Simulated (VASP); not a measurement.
Input of a VASP 6.6.1 run:

The input POSCAR:

```
Mo
1.0
   -1.5838089700      1.5838089700      1.5838089700
    1.5838089700     -1.5838089700      1.5838089700
    1.5838089700      1.5838089700     -1.5838089700
Mo
1
Direct
    0.0000000000      0.0000000000      0.0000000000
```

Contents of INCAR.step1:

```
SYSTEM = Mo
PREC = Accurate ; ENCUT = 600
ISMEAR = 0 ; SIGMA = 0.1
LREAL = .False. ; LASPH = .True.
NELM = 80 ; GGA = PE
ALGO = Normal ; EDIFF = 1E-4
LWAVE = .True. ; LCHARG = .False.
```

INCAR.step2

```
SYSTEM = Mo
PREC = Accurate ; ENCUT = 600
EDIFF = 1E-6 ; ISMEAR = 0
SIGMA = 0.1 ; LREAL = .False.
LASPH = .True. ; NELM = 80
ALGO = Normal ; ISIF = 3
LWAVE = .False. ; LCHARG = .False.
METAGGA = R2SCAN ; LMIXTAU = .True.
IBRION = 2 ; NSW = 100
EDIFFG = -0.002 ; ISTART = 1
```

The input KPOINTS:

```
regular mesh
0
Gamma
  16 16 16
  0 0 0
```

Potentials or basis: VASP PAW PBE potentials, release 64 (Mo_sv).

Command:

```bash
$ cat potpaw_PBE.64/Mo_sv/POTCAR > POTCAR
$ cp INCAR.step1 INCAR
$ mpirun -np 1 vasp_std > vasp.out
$ cp INCAR.step2 INCAR
$ mpirun -np 1 vasp_std > vasp.out
```

Predict the relaxed cell.

a = 2.731 Å, b = 2.731 Å, c = 2.731 Å, α = 109.47°, β = 109.47°, γ = 109.47°.

Estimate the space group after relaxing (to 0.1 Å).

Im-3m (No. 229).

Predict the band gap on the k mesh.

zero (bands 7 and 8 overlap by 5.54 eV).

Estimate the relaxed volume.

15.68 Å³/atom.

Step by step:
| step | energy change (eV) | largest force (eV/Å) | pressure (GPa) | volume (Å³) |
| --- | --- | --- | --- | --- |
| 1 | 0.0000 | 0.0000 | -3.46 | 15.89 |
| 2 | 0.0167 | 0.0000 | 10.99 | 15.11 |
| 3 | -0.0023 | 0.0000 | -0.05 | 15.69 |
| 4 | -0.0023 | 0.0000 | 0.01 | 15.68 |

Caveat: the PAW data sets were made with another functional, which shifts forces and pressure a little.

The r2SCAN cell relaxation behind this needed 1.7 min of wall time on one MPI rank of Intel Xeon 6975P-C (Granite Rapids). The host was shared, so the time is rough.
